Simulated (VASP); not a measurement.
# Na (P6_3/mmc) in VASP: notebook

The runs below take Na through vibrations by perturbation theory, elastic constants, with PBEsol.

Program: VASP 6.6.1. These are calculated values, not measurements. Logs are shortened: lines on timing, memory, paths and dates and some standing lists are left out, and cuts for length are marked.

## 1. The cell of the first run

Symmetry: P6_3/mmc, No. 194, hexagonal system. Conventional cell: a = 3.767 Å, b = 3.767 Å, c = 6.154 Å, α = 90.00°, β = 90.00°, γ = 120.00°. Na (site symmetry -6m2) has 12 Na at 3.77 Å within 4.9 Å.

This isn't the form of Na at room conditions, which is bcc.

## 2. Vibrations by perturbation theory, PBEsol

INCAR

```
  ALGO = Normal
  EDIFF = 1E-8
  ENCUT = 520
  GGA = PS
  IBRION = 8
  ISIF = 2
  ISMEAR = -1
  LASPH = True
  LCHARG = False
  LREAL = False
  LWAVE = False
  NELM = 100
  NSW = 1
  PREC = Accurate
  SIGMA = 0.05
```

KPOINTS

```
k-points
0
Gamma
  8 8 4
```

POSCAR

```
Na
1.0
    3.7670000000      0.0000000000      0.0000000000
   -1.8835000000      3.2623176961      0.0000000000
    0.0000000000      0.0000000000      6.1540000000
Na
2
Direct
    0.6666666667      0.3333333333      0.7500000000
    0.3333333333      0.6666666667      0.2500000000
```

Potentials or basis: VASP PAW PBE potentials, release 64 (Na_pv).

Started as:

```bash
$ cat potpaw_PBE.64/Na_pv/POTCAR > POTCAR
$ mpirun -np 1 vasp_std > vasp.out
```

OUTCAR:

```text
EDIFF = 1E-8
   ENCUT = 520
   GGA = PS
   IBRION = 8
   ISIF = 2
   ISMEAR = -1
   LASPH = True
   LREAL = False
   NELM = 100
   NSW = 1
   PREC = Accurate

 ion  position               nearest neighbor table
   1  0.667  0.333  0.750-
   2  0.333  0.667  0.250-

  LATTYP: Found a hexagonal cell.
 ALAT       =     3.7670000000
 C/A-ratio  =     1.6336607380

  Lattice vectors:

 A1 = (   3.7670000000,   0.0000000000,   0.0000000000)
 A2 = (  -1.8835000000,   3.2623176961,   0.0000000000)
 A3 = (   0.0000000000,   0.0000000000,   6.1540000000)

Analysis of symmetry for initial positions (statically):
=====================================================================
 Subroutine PRICEL returns:
 Original cell was already a primitive cell.

 Routine SETGRP: Setting up the symmetry group for a
 hexagonal supercell.

 Subroutine GETGRP returns: Found 24 space group operations
 (whereof 12 operations were pure point group operations)
 out of a pool of 24 trial point group operations.

The static configuration has the point symmetry D_3d.
 The point group associated with its full space group is D_6h.

Analysis of symmetry for dynamics (positions and initial velocities):
=====================================================================
 Subroutine PRICEL returns:
 Original cell was already a primitive cell.

 Routine SETGRP: Setting up the symmetry group for a
 hexagonal supercell.

 Subroutine GETGRP returns: Found 24 space group operations
 (whereof 12 operations were pure point group operations)
 out of a pool of 24 trial point group operations.

The dynamic configuration has the point symmetry D_3d.
 The point group associated with its full space group is D_6h.

 Subroutine INISYM returns: Found 24 space group operations
 (whereof 12 operations are pure point group operations),
 and found     1 'primitive' translations

----------------------------------------------------------------------------------------

                                     Primitive cell

  volume of cell :      75.6274

  direct lattice vectors                    reciprocal lattice vectors
     3.767000000  0.000000000  0.000000000     0.265463233  0.153265269  0.000000000
    -1.883500000  3.262317696  0.000000000     0.000000000  0.306530538  0.000000000
     0.000000000  0.000000000  6.154000000     0.000000000  0.000000000  0.162495938

  length of vectors
     3.767000000  3.767000000  6.154000000     0.306530538  0.306530538  0.162495938

  position of ions in fractional coordinates (direct lattice)
     0.666666667  0.333333333  0.750000000
     0.333333333  0.666666667  0.250000000

  ion indices of the primitive-cell ions
   primitive index   ion index
                 1           1
                 2           2

----------------------------------------------------------------------------------------

 KPOINTS: k-points

Automatic generation of k-mesh.
 Grid dimensions read from file:
 generate k-points for:    8    8    4

 Generating k-lattice:

  Cartesian coordinates                     Fractional coordinates (reciprocal lattice)
     0.033182904  0.019158159  0.000000000     0.125000000  0.000000000  0.000000000
     0.000000000  0.038316317  0.000000000     0.000000000  0.125000000  0.000000000
     0.000000000  0.000000000  0.040623984     0.000000000  0.000000000  0.250000000

  Length of vectors
     0.038316317  0.038316317  0.040623984

  Shift w.r.t. Gamma in fractional coordinates (k-lattice)
     0.000000000  0.000000000  0.000000000

[... 94 lines left out ...]
  ext. energy  EPLUGINS =         0.00000000
  ---------------------------------------------------
  free energy    TOTEN  =        -2.80260776 eV

  energy without entropy =       -2.79062489  energy(sigma->0) =       -2.79661632

 E-fermi :   0.1314     XC(G=0):  -6.4485

 val. band max:        0.0061682417   @ k =   0.3750  -0.0000   0.5000
 cond. band min:       0.1397163639   @ k =   0.2500  -0.0000   0.2500
 fundamental gap:      0.1335481222
 Fermi energy:         0.1314481696

 k-point     1 :       0.0000    0.0000    0.0000
  band No.  band energies     occupation
      1     -24.5790      2.00000
      2     -24.5510      2.00000
      3     -24.5510      2.00000
      4     -24.5463      2.00000
      5     -24.5463      2.00000
      6     -24.5461      2.00000
      7      -2.9872      2.00000
      8       0.7912      0.00000
      9       1.1962      0.00000
     10      10.1200      0.00000
     11      10.1201      0.00000
[... 309 lines left out ...]
 k-point    24 :       0.3750   -0.0000    0.5000
  band No.  band energies     occupation
      1     -24.5746      2.00000
      2     -24.5746      2.00000
      3     -24.5551      2.00000
      4     -24.5551      2.00000
      5     -24.5538      2.00000
      6     -24.5538      2.00000
      7       0.0062      1.84907
      8       0.0062      1.84907
      9       3.4365      0.00000
     10       3.4365      0.00000
     11       7.3545      0.00000

 [... further k-points ...]

------------------------ aborting loop because EDIFF is reached ----------------------------------------

  FORCE on cell =-STRESS in cart. coord.  units (eV):
  Direction    XX          YY          ZZ          XY          YZ          ZX
  --------------------------------------------------------------------------------------
  -------------------------------------------------------------------------------------
  Total       -0.1356081     -0.1356081     -0.1281070      0.0000000     -0.0000000      0.0000000
  in kB       -2.8728768     -2.8728768     -2.7139642      0.0000000     -0.0000000      0.0000000
  external PRESSURE =      -2.8199060 kB  Pullay stress =       0.0000000 kB

 VOLUME and BASIS-vectors are now :
 -----------------------------------------------------------------------------
  energy-cutoff  :      520.00
  volume of cell :       75.63
      direct lattice vectors                 reciprocal lattice vectors
     3.767000000  0.000000000  0.000000000     0.265463233  0.153265269  0.000000000
    -1.883500000  3.262317696  0.000000000     0.000000000  0.306530538  0.000000000
     0.000000000  0.000000000  6.154000000     0.000000000  0.000000000  0.162495938

 POSITION                                       TOTAL-FORCE (eV/Angst)
 -----------------------------------------------------------------------------------
      1.88350      1.08744      4.61550         0.000000     -0.000000      0.000000
     -0.00000      2.17488      1.53850        -0.000000      0.000000      0.000000
 -----------------------------------------------------------------------------------
    total drift:                                0.000000     -0.000000      0.000000

  FREE ENERGIE OF THE ION-ELECTRON SYSTEM (eV)
  ---------------------------------------------------
  free  energy   TOTEN  =        -2.8026077571 eV

  energy  without entropy=       -2.7906248912  energy(sigma->0) =       -2.79661632

[... ionic steps 2 to 3 ...]

--------------------------------------- Ionic step        4  -------------------------------------------

------------------------ aborting loop because EDIFF is reached ----------------------------------------

[... ionic steps 5 to 5 ...]

--------------------------------------- Ionic step        6  -------------------------------------------

 Free energy of the ion-electron system (eV)
  ---------------------------------------------------
  ---------------------------------------------------
  free energy    TOTEN  =        -0.16419600 eV

  energy without entropy =       -0.16419600

------------------------ aborting loop because EDIFF is reached ----------------------------------------

 INTERNAL STRAIN TENSOR  FOR ION    1  DIRECTION 3   (eV/Angst):
 -----------------------------------------------------------------------------
     0.00003  0.00000  0.00000
     0.00000  0.00003  0.00000
     0.00000 -0.00000  0.00002

 INTERNAL STRAIN TENSOR FOR ION    2 for displacements in x,y,z  (eV/Angst):
          X           Y           Z          XY          YZ          ZX
  --------------------------------------------------------------------------------
  x     0.00000     0.00000     0.00000    -0.34056     0.00000     0.00000
  y    -0.34056     0.34056    -0.00000     0.00000     0.00000     0.00000
  z     0.00000    -0.00000    -0.00000    -0.00000    -0.00000     0.00000

 SECOND DERIVATIVES (NOT SYMMETRIZED)
 ------------------------------------
               1X          1Y          1Z          2X          2Y          2Z
  1X    -0.140481    0.000000    0.000000    0.140481    0.000000    0.000000
  1Y     0.000000   -0.140481    0.000000    0.000000    0.140481    0.000000
  1Z     0.000000    0.000000   -0.717754    0.000000    0.000000    0.717754
  2X     0.140481    0.000000    0.000000   -0.140481    0.000000    0.000000
  2Y     0.000000    0.140481    0.000000    0.000000   -0.140481    0.000000
  2Z     0.000000    0.000000    0.717754    0.000000    0.000000   -0.717754

 Eigenvectors and eigenvalues of the dynamical matrix
 ----------------------------------------------------

   1 f  =    3.906466 THz    24.545049 2PiTHz  130.305674 cm-1    16.155837 meV
             X         Y         Z           dx          dy          dz
      1.883500  1.087439  4.615500     0.000000    0.000000    0.707107
     -0.000000  2.174878  1.538500     0.000000   -0.000000   -0.707107
[... 11 lines left out ...]
   4 f  =    0.000000 THz     0.000000 2PiTHz    0.000001 cm-1     0.000000 meV
             X         Y         Z           dx          dy          dz
      1.883500  1.087439  4.615500    -0.083099   -0.688253    0.139290
     -0.000000  2.174878  1.538500    -0.083099   -0.688253    0.139290

   5 f/i=    0.000000 THz     0.000000 2PiTHz    0.000000 cm-1     0.000000 meV
             X         Y         Z           dx          dy          dz
      1.883500  1.087439  4.615500     0.702204   -0.081031    0.018541
     -0.000000  2.174878  1.538500     0.702204   -0.081031    0.018541

   6 f/i=    0.000000 THz     0.000000 2PiTHz    0.000002 cm-1     0.000000 meV
             X         Y         Z           dx          dy          dz
      1.883500  1.087439  4.615500    -0.002085    0.140503    0.693004
     -0.000000  2.174878  1.538500    -0.002085    0.140503    0.693004

--------------------------------------------------------------------------------------------------------

 ELASTIC MODULI CONTR FROM IONIC RELAXATION (kBar)
 Direction    XX          YY          ZZ          XY          YZ          ZX
 --------------------------------------------------------------------------------
 XX         -17.4905     17.4905     -0.0000      0.0000      0.0000      0.0000
 YY          17.4905    -17.4905      0.0000     -0.0000     -0.0000      0.0000
 ZZ          -0.0000      0.0000     -0.0000      0.0000     -0.0000      0.0000
 XY           0.0000     -0.0000      0.0000    -17.4905      0.0000      0.0000
 YZ           0.0000     -0.0000     -0.0000      0.0000     -0.0000      0.0000
 ZX           0.0000      0.0000      0.0000      0.0000      0.0000      0.0000
 --------------------------------------------------------------------------------
```

Wall time 3.6 min (1 thread of Intel Xeon 6975P-C (Granite Rapids), shared host); peak memory 0.31 GiB.

Results:

* Highest phonon frequency at Γ: 130 cm⁻¹

Phonon frequencies in cm⁻¹ (negative: imaginary):
```csv
q point,frequencies
"(0.000, 0.000, 0.000)",0 0 0 58 58 130
```

Caveat: the PAW data sets were made with another functional, which shifts forces and pressure a little.

## 3. Elastic constants, PBEsol

INCAR

```
ALGO     = Normal         # electronic algorithm
EDIFF    = 1E-8           # SCF threshold, eV
ENCUT    = 600            # plane-wave cutoff, eV
GGA      = PS             # functional
IBRION   = 6              # ionic algorithm
ISIF     = 3              # what is computed and relaxed
ISMEAR   = -1             # smearing method
LASPH    = T              # aspherical terms in the spheres
LCHARG   = F              # write CHGCAR
LREAL    = F              # projectors in reciprocal space
LWAVE    = F              # write WAVECAR
NBANDS   = 14             # bands
NELM     = 60             # most SCF steps
NFREE    = 2            
NSW      = 1              # ionic steps
POTIM    = 0.015          # step
PREC     = Accurate       # precision mode
SIGMA    = 0.05           # smearing width, eV
```

KPOINTS is that of step 2.

POSCAR is that of step 2.

Potentials or basis: VASP PAW PBE potentials, release 64 (Na_pv).

Started as:

```bash
$ cat potpaw_PBE.64/Na_pv/POTCAR > POTCAR
$ mpirun -np 1 vasp_std > vasp.out
```

OUTCAR:

```text
EDIFF = 1E-8
   ENCUT = 600
   GGA = PS
   IBRION = 6
   ISIF = 3
   ISMEAR = -1
   LASPH = T
   LREAL = F
   NELM = 60
   NFREE = 2
   NSW = 1
   POTIM = 0.015
   PREC = Accurate

 ion  position               nearest neighbor table
   1  0.667  0.333  0.750-
   2  0.333  0.667  0.250-

  LATTYP: Found a hexagonal cell.
 ALAT       =     3.7670000000
 C/A-ratio  =     1.6336607380

  Lattice vectors:

 A1 = (   3.7670000000,   0.0000000000,   0.0000000000)
 A2 = (  -1.8835000000,   3.2623176961,   0.0000000000)
 A3 = (   0.0000000000,   0.0000000000,   6.1540000000)

Analysis of symmetry for initial positions (statically):
=====================================================================
 Subroutine PRICEL returns:
 Original cell was already a primitive cell.

 Routine SETGRP: Setting up the symmetry group for a
 hexagonal supercell.

 Subroutine GETGRP returns: Found 24 space group operations
 (whereof 12 operations were pure point group operations)
 out of a pool of 24 trial point group operations.

The static configuration has the point symmetry D_3d.
 The point group associated with its full space group is D_6h.

Analysis of symmetry for dynamics (positions and initial velocities):
=====================================================================
 Subroutine PRICEL returns:
[... 793 lines left out ...]
  FREE ENERGIE OF THE ION-ELECTRON SYSTEM (eV)
  ---------------------------------------------------
  free  energy   TOTEN  =        -2.8025875788 eV

  energy  without entropy=       -2.7905989374  energy(sigma->0) =       -2.79659326

 INTERNAL STRAIN TENSORS FROM STRAINED CELLS
 ============================================

 INTERNAL STRAIN TENSOR FOR ION    1 for displacements in x,y,z  (eV/Angst):
          X           Y           Z          XY          YZ          ZX
  --------------------------------------------------------------------------------
  x     0.00000     0.00000     0.00000     0.34450    -0.00000    -0.00000
  y     0.34620    -0.34819     0.00000    -0.00019     0.00003    -0.00003
  z     0.00000     0.00000     0.00000     0.00000    -0.00225    -0.00000

 INTERNAL STRAIN TENSORS FROM DISPLACED ATOMS
 ============================================

 INTERNAL STRAIN TENSOR FOR ION    1 for displacements in x,y,z  (eV/Angst):
          X           Y           Z          XY          YZ          ZX
  --------------------------------------------------------------------------------
  x     0.00000     0.00000     0.00000     0.34861     0.00000     0.00000
  y     0.34861    -0.34861     0.00000     0.00000     0.00000     0.00000
  z     0.00000    -0.00000    -0.00000     0.00000    -0.00000     0.00000

 INTERNAL STRAIN TENSOR FOR ION    2 for displacements in x,y,z  (eV/Angst):
          X           Y           Z          XY          YZ          ZX
  --------------------------------------------------------------------------------
  x     0.00000     0.00000     0.00000    -0.34861     0.00000     0.00000
  y    -0.34861     0.34861    -0.00000     0.00000     0.00000     0.00000
  z    -0.00000     0.00000     0.00000     0.00000     0.00000     0.00000

 Eigenvectors and eigenvalues of the dynamical matrix
 ----------------------------------------------------

   1 f  =    3.843792 THz    24.151256 2PiTHz  128.215094 cm-1    15.896639 meV
             X         Y         Z           dx          dy          dz
      1.883500  1.087439  4.615500    -0.000000   -0.000000    0.707107
     -0.000000  2.174878  1.538500     0.000000    0.000000   -0.707107
[... 16 lines left out ...]
   5 f  =    0.000000 THz     0.000000 2PiTHz    0.000000 cm-1     0.000000 meV
             X         Y         Z           dx          dy          dz
      1.883500  1.087439  4.615500    -0.707107   -0.000000   -0.000000
     -0.000000  2.174878  1.538500    -0.707107   -0.000000    0.000000

   6 f/i=    0.000000 THz     0.000000 2PiTHz    0.000001 cm-1     0.000000 meV
             X         Y         Z           dx          dy          dz
      1.883500  1.087439  4.615500     0.000000   -0.396819    0.585265
     -0.000000  2.174878  1.538500     0.000000   -0.396819    0.585265

--------------------------------------------------------------------------------------------------------

 ELASTIC MODULI CONTR FROM IONIC RELAXATION (kBar)
 Direction    XX          YY          ZZ          XY          YZ          ZX
 --------------------------------------------------------------------------------
 XX         -21.6681     21.6681     -0.0000      0.0000      0.0000      0.0000
 YY          21.6681    -21.6681      0.0000     -0.0000     -0.0000      0.0000
 ZZ          -0.0000      0.0000     -0.0000      0.0000     -0.0000      0.0000
 XY           0.0000     -0.0000      0.0000    -21.6681      0.0000      0.0000
 YZ           0.0000     -0.0000     -0.0000      0.0000     -0.0000      0.0000
 ZX           0.0000      0.0000      0.0000      0.0000      0.0000      0.0000
 --------------------------------------------------------------------------------

 TOTAL ELASTIC MODULI (kBar)
 Direction    XX          YY          ZZ          XY          YZ          ZX
 --------------------------------------------------------------------------------
 XX          66.0686     95.0782     47.0450      0.0000     -0.0000      0.0000
 YY          95.0782     66.0686     47.0450     -0.0000      0.0000      0.0000
 ZZ          47.0450     47.0450    114.8051      0.0000     -0.0000      0.0000
 XY          -0.0000     -0.0000      0.0000    -14.5048     -0.0000      0.0000
 YZ          -0.0000     -0.0000      0.0000      0.0000      2.4586      0.0000
 ZX           0.0000      0.0000      0.0000      0.0000      0.0000      2.4586
 --------------------------------------------------------------------------------
```

Run time: 14 min. Hardware: 1 thread of Intel Xeon 6975P-C (Granite Rapids), shared host; peak memory 0.33 GiB.

Results:

```yaml
Voigt_bulk_modulus: 7 GPa
Highest_phonon_frequency_at_Γ: 128 cm⁻¹
```

Phonon frequencies in cm⁻¹ (negative: imaginary):
```
              q point      frequencies
(0.000, 0.000, 0.000)  0 0 0 53 53 128
```

Elastic tensor in Voigt notation (GPa, in the Cartesian axes of the cell as first typed):
```
 6  9  4  0  0  0
 9  6  4  0  0  0
 4  4 11  0  0  0
 0  0  0  0  0  0
 0  0  0  0  0  0
 0  0  0  0  0 -1
```

Clamped-ion elastic tensor (GPa):
```
 8  7  4  0  0  0
 7  8  4  0  0  0
 4  4 11  0  0  0
 0  0  0  0  0  0
 0  0  0  0  0  0
 0  0  0  0  0  1
```

Pressure term: the cell is under a tension of 0.29 GPa (a pressure of −0.29 GPa), the mean of the first three numbers on OUTCAR's first "in kB" line. That line isn't among those quoted here. By convention, VASP's IBRION = 6 tables give the curvature of the energy in logarithmic strain, while the moduli and stability follow from the slopes of stress against strain. In a stressed cell the two differ by the pressure in the nine constants of the upper-left block (C11, C12, …, C33). So 0.29 GPa was taken from those nine, and the others, such as C44, are unchanged. That makes C11 6 GPa in place of 7. The table in the OUTCAR excerpt is as VASP printed it.

Caveat: the elastic tensor has a negative eigenvalue, so either the cell is unstable as it stands or the mesh is too thin; the PAW data sets were made with another functional, which shifts forces and pressure a little.
